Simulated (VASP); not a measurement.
# InAs (Imm2) in VASP: a series of runs

The runs below take InAs through single point, with PBE.

Program: VASP 6.6.1. These are calculated values, not measurements. Logs are shortened: lines on timing, memory, paths and dates and some standing lists are left out, and cuts for length are marked.

## Step 1: The cell of the first run

The structure is orthorhombic, space group Imm2 (No. 44). The conventional cell has a = 4.116 Å, b = 4.437 Å, c = 6.048 Å, α = 90.00°, β = 90.00°, γ = 90.00°. In (site symmetry mm2) has 4 As at 2.55 to 2.68 Å within 3.4 Å. As (site symmetry mm2) has 4 In at 2.55 to 2.68 Å within 3.4 Å.

## Step 2: Single point, PBE (strain +0.0750 x Voigt [0, 0, 0, 0, 1, 0])

INCAR

```
SYSTEM = InAs
ALGO = Normal
EDIFF = 1E-6
ENCUT = 500
GGA = PE
GGA_COMPAT = .False.
ISIF = 2
ISMEAR = 0
LASPH = .True.
LCHARG = .True.
LELF = .True.
LREAL = .False.
LVHAR = .True.
LWAVE = .False.
NBANDS = 16
NELM = 120
PREC = Accurate
SIGMA = 0.15
```

KPOINTS

```
k-points
0
Gamma
  14 14 14
  0 0 0
```

POSCAR

```
InAs
1.0
    0.1134000000      3.0240000000      3.0240000000
    3.1374000000      0.0000000000      3.1374000000
    3.0240000000      3.0240000000      0.1134000000
In As
1 1
Direct
    0.0000000000      0.0000000000      0.0000000000
    0.7500000000      0.7500000000      0.7500000000
```

Potentials or basis: VASP PAW PBE potentials, release 64 (In_d, As).

Command:

```console
> cat potpaw_PBE.64/In_d/POTCAR potpaw_PBE.64/As/POTCAR > POTCAR
> mpirun -np 1 vasp_std > vasp.out
```

OUTCAR:

```text
SYSTEM = InAs
   EDIFF = 1E-6
   ENCUT = 500
   GGA = PE
   ISIF = 2
   ISMEAR = 0
   LASPH = .True.
   LREAL = .False.
   NELM = 120
   PREC = Accurate

 ion  position               nearest neighbor table
   1  0.000  0.000  0.000-   2 2.55   2 2.55   2 2.68   2 2.68
   2  0.750  0.750  0.750-   1 2.55   1 2.55   1 2.68   1 2.68

  LATTYP: Found a body centered orthorhombic cell.
 ALAT       =     4.1162099946
 B/A-ratio  =     1.0779220779
 C/A-ratio  =     1.4693127921

  Lattice vectors:

 A1 = (   0.1134000000,  -3.0240000000,   3.0240000000)
 A2 = (  -0.1134000000,  -3.0240000000,  -3.0240000000)
 A3 = (   3.0240000000,   3.0240000000,   0.1134000000)

Analysis of symmetry for initial positions (statically):
=====================================================================
 Subroutine PRICEL returns:
 Original cell was already a primitive cell.

 Routine SETGRP: Setting up the symmetry group for a
 body centered orthorhombic supercell.

 Subroutine GETGRP returns: Found  4 space group operations
 (whereof  4 operations were pure point group operations)
 out of a pool of  8 trial point group operations.

The static configuration has the point symmetry C_2v.

Analysis of symmetry for dynamics (positions and initial velocities):
=====================================================================
 Subroutine PRICEL returns:
 Original cell was already a primitive cell.

 Routine SETGRP: Setting up the symmetry group for a
 body centered orthorhombic supercell.

 Subroutine GETGRP returns: Found  4 space group operations
 (whereof  4 operations were pure point group operations)
 out of a pool of  8 trial point group operations.

The dynamic configuration has the point symmetry C_2v.

 Subroutine INISYM returns: Found  4 space group operations
 (whereof  4 operations are pure point group operations),
 and found     1 'primitive' translations

----------------------------------------------------------------------------------------

                                     Primitive cell

  volume of cell :      55.2286

  direct lattice vectors                    reciprocal lattice vectors
     0.113400000  3.024000000  3.024000000    -0.171785886  0.165343915  0.171785886
     3.137400000  0.000000000  3.137400000     0.159367629 -0.165343915  0.159367629
     3.024000000  3.024000000  0.113400000     0.171785886  0.165343915 -0.171785886

  length of vectors
     4.278085034  4.436953631  4.278085034     0.293869685  0.279525836  0.293869685

  position of ions in fractional coordinates (direct lattice)
     0.000000000  0.000000000  0.000000000
     0.750000000  0.750000000  0.750000000

  ion indices of the primitive-cell ions
   primitive index   ion index
                 1           1
                 2           2

----------------------------------------------------------------------------------------

 KPOINTS: k-points

Automatic generation of k-mesh.
 Grid dimensions read from file:
 generate k-points for:   14   14   14

 Generating k-lattice:

  Cartesian coordinates                     Fractional coordinates (reciprocal lattice)
    -0.012270420  0.011810280  0.012270420     0.071428571  0.000000000  0.000000000
     0.011383402 -0.011810280  0.011383402     0.000000000  0.071428571  0.000000000
     0.012270420  0.011810280 -0.012270420     0.000000000  0.000000000  0.071428571

  Length of vectors
     0.020990692  0.019966131  0.020990692

  Shift w.r.t. Gamma in fractional coordinates (k-lattice)
     0.000000000  0.000000000  0.000000000

 Subroutine IBZKPT returns following result:
 ===========================================

 Found    428 irreducible k-points:

 Following reciprocal coordinates:
            Coordinates               Weight
  0.000000  0.000000  0.000000      1.000000
  0.071429  0.000000 -0.000000      4.000000
  0.142857  0.000000 -0.000000      4.000000
  0.214286  0.000000  0.000000      4.000000
  0.285714  0.000000  0.000000      4.000000
  0.357143  0.000000  0.000000      4.000000
[... 16 lines left out ...]
  0.000000  0.142857  0.000000      4.000000
  0.071429  0.142857  0.000000      8.000000
 [... further k-points ...]
   k-points           NKPTS =    428   k-points in BZ     NKDIM =    428   number of bands    NBANDS=     16
   number of dos      NEDOS =    301   number of ions     NIONS =      2
   total plane-waves  NPLWV =  32768
   dimension x,y,z NGX =    32 NGY =   32 NGZ =   32
   dimension x,y,z NGXF=    64 NGYF=   64 NGZF=   64
   ions per type =               1   1
   NGX,Y,Z   is equivalent  to a cutoff of  12.44, 11.99, 12.44 a.u.
   NGXF,Y,Z  is equivalent  to a cutoff of  24.87, 23.98, 24.87 a.u.
 SYSTEM =  InAs
   PREC   = accura    normal or accurate (medium, high low for compatibility)
   ISTART =      0    job   : 0-new  1-cont  2-samecut
   ICHARG =      2    charge: 1-file 2-atom 10-const
   ISPIN  =      1    spin polarized calculation?
   LNONCOLLINEAR =      F non collinear calculations
   LSORBIT =      F    spin-orbit coupling
   LASPH  =      T    aspherical Exc in radial PAW
   ENCUT  =  500.0 eV  36.75 Ry    6.06 a.u.   7.80  8.09  7.80*2*pi/ulx,y,z
   NELM   =    120;   NELMIN=  2; NELMDL= -5     # of ELM steps
   EDIFF  = 0.1E-05   stopping-criterion for ELM
   LREAL  =      F    real-space projection
   EDIFFG = 0.1E-04   stopping-criterion for IOM
   NSW    =      0    number of steps for IOM
   IBRION =     -1    ionic relax: 0-MD 1-quasi-New 2-CG
   NFREE  =      0    steps in history (QN), initial steepest desc. (CG)
   ISIF   =      2    stress and relaxation
   ISYM   =      2    0-nonsym 1-usesym 2-fastsym
   POTIM  = 0.5000    time-step for ionic-motion
   TEBEG  =    0.0;   TEEND  =   0.0 temperature during run
   PSTRESS=    0.0 pullay stress
   NELECT =      18.0000    total number of electrons
   NUPDOWN=      -1.0000    fix difference up-down
   EMIN   =  10.00;   EMAX   =-10.00  energy-range for DOS
   EFERMI =   0.00;   METHOD = LEGACY
   ISMEAR =     0;   SIGMA  =   0.15  broadening in eV -4-tet -1-fermi 0-gaus
   EFERMI_NEDOS =   21; number of points for ismear=-14 and -15
   IALGO  =     38    algorithm
   IMIX   =      4    mixing-type and parameters
     AMIX     =   0.40;   BMIX     =  1.00
     AMIX_MAG =   1.60;   BMIX_MAG =  1.00
  volume/ion in A,a.u.               =      27.61       186.35
  Fermi-wavevector in a.u.,A,eV,Ry     =   1.126620  2.129004 17.269514  1.269273
  Thomas-Fermi vector in A             =   2.263303
   LORBIT       =      0    0 simple, 1 ext, 2 COOP (PROOUT), +10 PAW based schemes
   GGA     = PE    functional components
   LHFCALC =     F    Hartree Fock is set to
   AEXX    =    0.0000 exact exchange contribution
   IVDW    =     0    specifies the selected vdW correction
   LEPSILON=     F    determine dielectric tensor
   LRPA    =     F    only Hartree local field effects (RPA)
 non-spin polarized calculation
 Gauss-broadening in eV      SIGMA  =   0.15
  energy-cutoff  :      500.00
  volume of cell :       55.23
 maximum number of plane-waves:      1421
   NGX = 15   NGY = 17   NGZ = 15

 number of electron      18.0000006 magnetization

 Free energy of the ion-electron system (eV)
  ---------------------------------------------------
  ext. energy  EPLUGINS =         0.00000000
  ---------------------------------------------------
  free energy    TOTEN  =        -7.60955133 eV

  energy without entropy =       -7.60941107  energy(sigma->0) =       -7.60948120

 E-fermi :   4.7086     XC(G=0):  -9.0971

 val. band max:        4.6348985013   @ k =   0.0000   0.0000   0.0000
 cond. band min:       5.1892281249   @ k =   0.0714   0.0000  -0.0000
 fundamental gap:      0.5543296236
 Fermi energy:         4.7085643420

 k-point     1 :       0.0000    0.0000    0.0000
  band No.  band energies     occupation
      1      -9.9052      2.00000
      2      -9.8960      2.00000
      3      -9.8708      2.00000
      4      -9.7613      2.00000
      5      -9.7587      2.00000
      6      -7.3588      2.00000
[... 8 lines left out ...]
     15      14.2098      0.00000
     16      14.2564      0.00000

 k-point     2 :       0.0714    0.0000   -0.0000
  band No.  band energies     occupation
      1      -9.9150      2.00000
      2      -9.8910      2.00000
      3      -9.8686      2.00000
      4      -9.7614      2.00000
      5      -9.7592      2.00000
      6      -7.3010      2.00000
[... 8 lines left out ...]
     15      13.5936      0.00000
     16      13.7642      0.00000

 k-point     3 :       0.1429    0.0000   -0.0000
  band No.  band energies     occupation
      1      -9.9374      2.00000
      2      -9.8820      2.00000
      3      -9.8626      2.00000
      4      -9.7615      2.00000
      5      -9.7601      2.00000
      6      -7.1319      2.00000
[... 8 lines left out ...]
     15      12.9752      0.00000
     16      13.3988      0.00000

 k-point     4 :       0.2143    0.0000    0.0000
  band No.  band energies     occupation
      1      -9.9670      2.00000
      2      -9.8711      2.00000
      3      -9.8547      2.00000
      4      -9.7605      2.00000
      5      -9.7605      2.00000
      6      -6.8650      2.00000
[... 8 lines left out ...]
     15      12.8747      0.00000
     16      13.2188      0.00000
[... 324 lines left out ...]
 k-point    22 :      -0.0714    0.0714   -0.0000
  band No.  band energies     occupation
      1      -9.9198      2.00000
      2      -9.8925      2.00000
      3      -9.8664      2.00000
      4      -9.7626      2.00000
      5      -9.7582      2.00000
      6      -7.2177      2.00000
[... 8 lines left out ...]
     15      13.1902      0.00000
     16      13.5688      0.00000

 k-point    23 :       0.0000    0.1429    0.0000
  band No.  band energies     occupation
      1      -9.9138      2.00000
      2      -9.8985      2.00000
      3      -9.8699      2.00000
      4      -9.7618      2.00000
      5      -9.7581      2.00000
      6      -7.1657      2.00000
[... 8 lines left out ...]
     15      13.3369      0.00000
     16      13.5364      0.00000

 k-point    24 :       0.0714    0.1429    0.0000
  band No.  band energies     occupation
      1      -9.9215      2.00000
      2      -9.8893      2.00000
      3      -9.8700      2.00000
      4      -9.7626      2.00000
      5      -9.7580      2.00000
      6      -7.1772      2.00000
[... 8 lines left out ...]
     15      13.0841      0.00000
     16      14.0343      0.00000

 [... further k-points ...]

------------------------ aborting loop because EDIFF is reached ----------------------------------------

  FORCE on cell =-STRESS in cart. coord.  units (eV):
  Direction    XX          YY          ZZ          XY          YZ          ZX
  --------------------------------------------------------------------------------------
  -------------------------------------------------------------------------------------
  Total        1.5527778      1.5208587      1.5527778      0.0000000      0.0000000     -1.6668116
  in kB       45.0459452     44.1199738     45.0459452      0.0000000      0.0000000    -48.3540546
  external PRESSURE =      44.7372881 kB  Pullay stress =       0.0000000 kB

 VOLUME and BASIS-vectors are now :
 -----------------------------------------------------------------------------
  energy-cutoff  :      500.00
  volume of cell :       55.23
      direct lattice vectors                 reciprocal lattice vectors
     0.113400000  3.024000000  3.024000000    -0.171785886  0.165343915  0.171785886
     3.137400000  0.000000000  3.137400000     0.159367629 -0.165343915  0.159367629
     3.024000000  3.024000000  0.113400000     0.171785886  0.165343915 -0.171785886

 POSITION                                       TOTAL-FORCE (eV/Angst)
 -----------------------------------------------------------------------------------
      0.00000      0.00000      0.00000        -0.000000     -0.679344     -0.000000
      4.70610      4.53600      4.70610         0.000000      0.679344      0.000000
 -----------------------------------------------------------------------------------
    total drift:                                0.000000     -0.000298     -0.000000

  FREE ENERGIE OF THE ION-ELECTRON SYSTEM (eV)
  ---------------------------------------------------
  free  energy   TOTEN  =        -7.6095513341 eV

  energy  without entropy=       -7.6094110668  energy(sigma->0) =       -7.60948120
```

Run time: 3.9 min. Hardware: 1 thread of Intel Xeon 6975P-C, shared host; peak memory 0.47 GiB.

Results:

| Property | Result |
| --- | --- |
| Free energy | -7.6096 eV |
| Pressure | 4.5 GPa |
| Largest force | 0.679 eV/Å |

Forces in eV/Å, atoms in the order of the input:
```
In   0.000 -0.679  0.000
As   0.000  0.679  0.000
```

Stress tensor (GPa, compression positive):
```
 4.50  0.00 -4.84
 0.00  4.41  0.00
-4.84  0.00  4.50
```

Caveat: the cell differs from its parent crystal (strain +0.0750 x Voigt [0, 0, 0, 0, 1, 0]); spin-orbit coupling is left out, which moves the levels of the heavy elements.

## Step 3: Single point, PBE (strain +0.0875 x Voigt [0, 0, 0, 0, 1, 0])

INCAR

```
SYSTEM = InAs
PREC     = Accurate       ! precision mode
ENCUT    = 500            ! plane-wave cutoff, eV
EDIFF    = 1E-6           ! SCF threshold, eV
ISMEAR   = 0              ! smearing method
SIGMA    = 0.15           ! smearing width, eV
LREAL    = .False.        ! projectors in reciprocal space
LASPH    = .True.         ! aspherical terms in the spheres
NELM     = 120            ! most SCF steps
ALGO     = Normal         ! electronic algorithm
ISIF     = 2              ! what is computed and relaxed
LWAVE    = .False.        ! write WAVECAR
LCHARG   = .False.        ! write CHGCAR
GGA      = PE             ! functional
NBANDS   = 16             ! bands
GGA_COMPAT= .False.
```

KPOINTS

```
regular mesh
0
Gamma
  14 14 14
  0 0 0
```

POSCAR

```
InAs
1.0
    0.1323000000      3.0240000000      3.0240000000
    3.1563000000      0.0000000000      3.1563000000
    3.0240000000      3.0240000000      0.1323000000
In As
1 1
Direct
    0.0000000000      0.0000000000      0.0000000000
    0.7500000000      0.7500000000      0.7500000000
```

Potentials or basis: VASP PAW PBE potentials, release 64 (In_d, As).

Command:

```console
> cat potpaw_PBE.64/In_d/POTCAR potpaw_PBE.64/As/POTCAR > POTCAR
> mpirun -np 1 vasp_std > vasp.out
```

OUTCAR:

```text
SYSTEM = InAs
   PREC = Accurate
   ENCUT = 500
   EDIFF = 1E-6
   ISMEAR = 0
   LREAL = .False.
   LASPH = .True.
   NELM = 120
   ISIF = 2
   GGA = PE

 ion  position               nearest neighbor table
   1  0.000  0.000  0.000-   2 2.54   2 2.54   2 2.70   2 2.70
   2  0.750  0.750  0.750-   1 2.54   1 2.54   1 2.70   1 2.70

  LATTYP: Found a body centered orthorhombic cell.
 ALAT       =     4.0894813583
 B/A-ratio  =     1.0915032680
 C/A-ratio  =     1.4789161437

  Lattice vectors:

 A1 = (   0.1323000000,  -3.0240000000,   3.0240000000)
 A2 = (  -0.1323000000,  -3.0240000000,  -3.0240000000)
 A3 = (   3.0240000000,   3.0240000000,   0.1323000000)

Analysis of symmetry for initial positions (statically):
=====================================================================
 Subroutine PRICEL returns:
 Original cell was already a primitive cell.

 Routine SETGRP: Setting up the symmetry group for a
 body centered orthorhombic supercell.

 Subroutine GETGRP returns: Found  4 space group operations
 (whereof  4 operations were pure point group operations)
 out of a pool of  8 trial point group operations.

[... 161 lines left out ...]

 E-fermi :   4.7342     XC(G=0):  -9.0991

 val. band max:        4.6637572229   @ k =   0.0000   0.0000   0.0000
 cond. band min:       5.1835067276   @ k =   0.0714   0.0000   0.0000
 fundamental gap:      0.5197495047
 Fermi energy:         4.7341574636

 k-point     1 :       0.0000    0.0000    0.0000
  band No.  band energies     occupation
      1      -9.9080      2.00000
      2      -9.8989      2.00000
      3      -9.8679      2.00000
      4      -9.7609      2.00000
      5      -9.7574      2.00000
      6      -7.3596      2.00000
[... 433 lines left out ...]
      3      -9.8671      2.00000
      4      -9.7619      2.00000
      5      -9.7570      2.00000
      6      -7.1796      2.00000
[... 8 lines left out ...]
     15      13.0957      0.00000
     16      14.0626      0.00000

 [... further k-points ...]

------------------------ aborting loop because EDIFF is reached ----------------------------------------

  FORCE on cell =-STRESS in cart. coord.  units (eV):
  Direction    XX          YY          ZZ          XY          YZ          ZX
  --------------------------------------------------------------------------------------
  -------------------------------------------------------------------------------------
  Total        1.6231114      1.5796784      1.6231114      0.0000000      0.0000000     -1.9489347
  in kB       47.1102722     45.8496433     47.1102722      0.0000000      0.0000000    -56.5671869
  external PRESSURE =      46.6900626 kB  Pullay stress =       0.0000000 kB

 VOLUME and BASIS-vectors are now :
 -----------------------------------------------------------------------------
  energy-cutoff  :      500.00
  volume of cell :       55.20
      direct lattice vectors                 reciprocal lattice vectors
     0.132300000  3.024000000  3.024000000    -0.172908670  0.165343915  0.172908670
     3.156300000  0.000000000  3.156300000     0.158413332 -0.165343915  0.158413332
     3.024000000  3.024000000  0.132300000     0.172908670  0.165343915 -0.172908670

 POSITION                                       TOTAL-FORCE (eV/Angst)
 -----------------------------------------------------------------------------------
      0.00000      0.00000      0.00000        -0.000000     -0.796676     -0.000000
      4.73445      4.53600      4.73445         0.000000      0.796676      0.000000
 -----------------------------------------------------------------------------------
    total drift:                                0.000001     -0.000135      0.000001

  FREE ENERGIE OF THE ION-ELECTRON SYSTEM (eV)
  ---------------------------------------------------
  free  energy   TOTEN  =        -7.5860844383 eV

  energy  without entropy=       -7.5859486119  energy(sigma->0) =       -7.58601653
```

OSZICAR:

```text
N       E                     dE             d eps       ncg     rms          rms(c)
DAV:   1     0.112150564589E+03    0.11215E+03   -0.81406E+03 13776   0.118E+03
DAV:   2    -0.331079042440E+00   -0.11248E+03   -0.10795E+03 15088   0.291E+02
DAV:   3    -0.768000668205E+01   -0.73489E+01   -0.73157E+01 17632   0.740E+01
DAV:   4    -0.786468789559E+01   -0.18468E+00   -0.18464E+00 17192   0.130E+01
DAV:   5    -0.787316278602E+01   -0.84749E-02   -0.84748E-02 20304   0.236E+00    0.464E+00
DAV:   6    -0.761049713036E+01    0.26267E+00   -0.38538E-01 21640   0.105E+01    0.257E+00
DAV:   7    -0.758422646803E+01    0.26271E-01   -0.12525E-01 18824   0.313E+00    0.738E-01
DAV:   8    -0.758527407306E+01   -0.10476E-02   -0.14384E-02 17200   0.134E+00    0.222E-01
DAV:   9    -0.758587615828E+01   -0.60209E-03   -0.10614E-03 17544   0.266E-01    0.122E-01
DAV:  10    -0.758603664963E+01   -0.16049E-03   -0.21277E-04 17880   0.215E-01    0.646E-02
DAV:  11    -0.758608504800E+01   -0.48398E-04   -0.11036E-04 16648   0.126E-01    0.369E-02
DAV:  12    -0.758608443833E+01    0.60967E-06   -0.72189E-06 17528   0.327E-02
   1 F= -.75860844E+01 E0= -.75860165E+01  d E =-.135826E-03
```

stdout:

```text
POSCAR found type information on POSCAR InAs
 POSCAR found :  2 types and       2 ions
 scaLAPACK will be used
 LDA part: xc-table for (Slater+PW92), standard interpolation
 POSCAR, INCAR and KPOINTS ok, starting setup
 FFT: planning ... GRIDC
 FFT: planning ... GRID_SOFT
 FFT: planning ... GRID
 WAVECAR not read
 entering main loop
```

Run time: 4.4 min. Hardware: 1 thread of Intel Xeon 6975P-C, shared host; peak memory 0.48 GiB.

What came out:

```yaml
Free_energy: -7.5861 eV
Pressure: 4.7 GPa
Largest_force: 0.797 eV/Å
```

Forces in eV/Å, atoms in the order of the input:
```
In   0.000 -0.797  0.000
As   0.000  0.797  0.000
```

Caveat: the cell differs from its parent crystal (strain +0.0875 x Voigt [0, 0, 0, 0, 1, 0]); spin-orbit coupling is left out, which moves the levels of the heavy elements.

(Continued in part 2 of 2.)
